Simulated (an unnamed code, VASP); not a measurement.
**One calculation of HgTe, two programs**

The input INCAR:

```
SYSTEM = HgTe
  PREC = Accurate
  ENCUT = 520
  EDIFF = 1E-6
  ISMEAR = 0
  SIGMA = 0.15
  LREAL = .FALSE.
  LASPH = .TRUE.
  NELM = 100
  ALGO = Fast
  ISIF = 2
  LWAVE = .FALSE.
  LCHARG = .FALSE.
  GGA = PS
  NBANDS = 16
```

Contents of KPOINTS:

```
Automatic mesh
0
G
  24 24 24
  0 0 0
```

File POSCAR:

```
HgTe
1.0
   -3.0635195763      3.0635195763      1.4184280381
    3.0635195763     -3.0635195763      1.4184280381
    3.0635195763      3.0635195763     -1.4184280381
Hg Te
1 1
Direct
    0.2500000000      0.7500000000      0.5000000000
    0.0000000000      0.0000000000      0.0000000000
```

Input for the unnamed code:

```yaml
crystal:
  lattice:
    - [-3.0635195763, 3.0635195763, 1.4184280381]
    - [3.0635195763, -3.0635195763, 1.4184280381]
    - [3.0635195763, 3.0635195763, -1.4184280381]
  atoms:
    - { symbol: Hg, position: [0.25, 0.75, 0.5] }
    - { symbol: Te, position: [0.0, 0.0, 0.0] }
basis:
  ecutwfc: 420
kpoints:
  mp_grid: { grid: [24, 24, 24] }
hamiltonian:
  xc: pbesol
scf:
  occupations: { method: gaussian, width: 0.15 }
output:
  forces: true
  stress: true
  eigenvalues: true
```

Alike in both runs: task single point; functional PBEsol; k mesh 24 × 24 × 24; occupations gaussian, width 0.15 eV; no spin polarisation.

|  | VASP | unnamed code |
| --- | --- | --- |
| version | VASP 6.6.1 | unnamed code |
| potentials or method | VASP PAW PBE potentials, release 64 (Hg, Te) | scalar-relativistic, plane waves, PAW |
| plane-wave cutoff (eV) | 520 | 420 |
| valence electrons in the cell | 18 | 36 |

|  | VASP | unnamed code | unnamed code less VASP |
| --- | --- | --- | --- |
| gap on the k mesh at the Fermi level (eV) | none | none | - |
| pressure (GPa) | 2.8 | 2.6 | -0.22 |
| traceless stress, the component that is largest in VASP (GPa) | 6.73 | 6.53 | -0.199 |

VASP's potentials were made for PBE, not for PBEsol. A gap of «none» marks a metal or a gap that the smearing closes. With one functional, cell and mesh, what is left measures potentials, basis and numerics. VASP's potentials hold 18 valence electrons a cell and the unnamed code's 36, so a difference there can come from the potentials and not from the codes.

Spin-orbit coupling is off throughout.

How long it took:

- unnamed code: 118 s of wall time on 1 thread of an Arm Neoverse V1, started by `dft run input.yaml --threads 1 --pin off --max-ram 2560MiB --backend cpu --events-out ev --progress --plain --runs-dir out`.

Each time is that of a single run on a host shared with other jobs, which can slow it. A run may also have computed things that aren't shown. The unnamed code was a development build. These times show the scale of the cost.
